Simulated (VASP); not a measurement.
Set up this calculation in VASP 6.6.1, as the native input.

| Quantity | Value |
| --- | --- |
| Task | single point |
| Functional | r2SCAN |
| Potentials or basis | VASP PAW PBE potentials, release 64 (P) |
| Cutoff | 520 eV |
| k mesh | 9 × 9 × 1 |
| Occupations | gaussian, width 0.02 eV |
| Spin | no spin polarisation |
| Dipole correction | yes |
| Further INCAR settings | ALGO = Normal; EDIFF = 1e-07; NBANDS = 12 |

The system is P, a slab with vacuum.

```xyz
2
Lattice="3.0280 0.0000 0.0000 -1.5140 2.6223 0.0000 0.0000 0.0000 28.0000" Properties=species:S:1:pos:R:3 pbc="T T T"
P     0.0000    1.7482   14.1310
P     1.5140    0.8741   13.8690
```

These files were run (other wordings do the same):

POSCAR

```
P
1.0
    3.0280000000      0.0000000000      0.0000000000
   -1.5140000000      2.6223249227      0.0000000000
    0.0000000000      0.0000000000     28.0000000000
P
2
Direct
    0.3333333333      0.6666666667      0.5046785714
    0.6666666667      0.3333333333      0.4953214286
```

INCAR.step1

```
SYSTEM = P
PREC = Accurate ; ENCUT = 520
ISMEAR = 0 ; SIGMA = 0.02
LREAL = .FALSE. ; LASPH = .TRUE.
NELM = 60 ; LDIPOL = .TRUE.
IDIPOL = 3 ; DIPOL = 0.5 0.5 0.500
NBANDS = 12 ; GGA = PE
ALGO = Normal ; EDIFF = 1E-4
LWAVE = .TRUE. ; LCHARG = .FALSE.
```

INCAR.step2

```
SYSTEM = P
PREC = Accurate ; ENCUT = 520
EDIFF = 1E-7 ; ISMEAR = 0
SIGMA = 0.02 ; LREAL = .FALSE.
LASPH = .TRUE. ; NELM = 60
ALGO = Normal ; ISIF = 2
LWAVE = .FALSE. ; LCHARG = .FALSE.
LDIPOL = .TRUE. ; IDIPOL = 3
DIPOL = 0.5 0.5 0.500 ; METAGGA = R2SCAN
LMIXTAU = .TRUE. ; NBANDS = 12
ISTART = 1
```

KPOINTS

```
Automatic mesh
0
G
  9 9 1
  0 0 0
```

Potentials or basis: VASP PAW PBE potentials, release 64 (P).

Launch:

```console
$ cat potpaw_PBE.64/P/POTCAR > POTCAR
$ cp INCAR.step1 INCAR
$ mpirun -np 1 vasp_std > vasp.out
$ cp INCAR.step2 INCAR
$ mpirun -np 1 vasp_std > vasp.out
```

It gave:

```yaml
Largest_force: 4.726 eV/Å
Band_gap_on_the_k_mesh: zero (bands 5 and 6 overlap by 2.07 eV)
```

Caveat: the PAW data sets were made with another functional, which shifts forces and pressure a little.

Wall time 100 s on 1 thread of Intel(R) Xeon(R) 6975P-C (Granite Rapids), with other jobs on the host, peak memory 0.36 GiB.
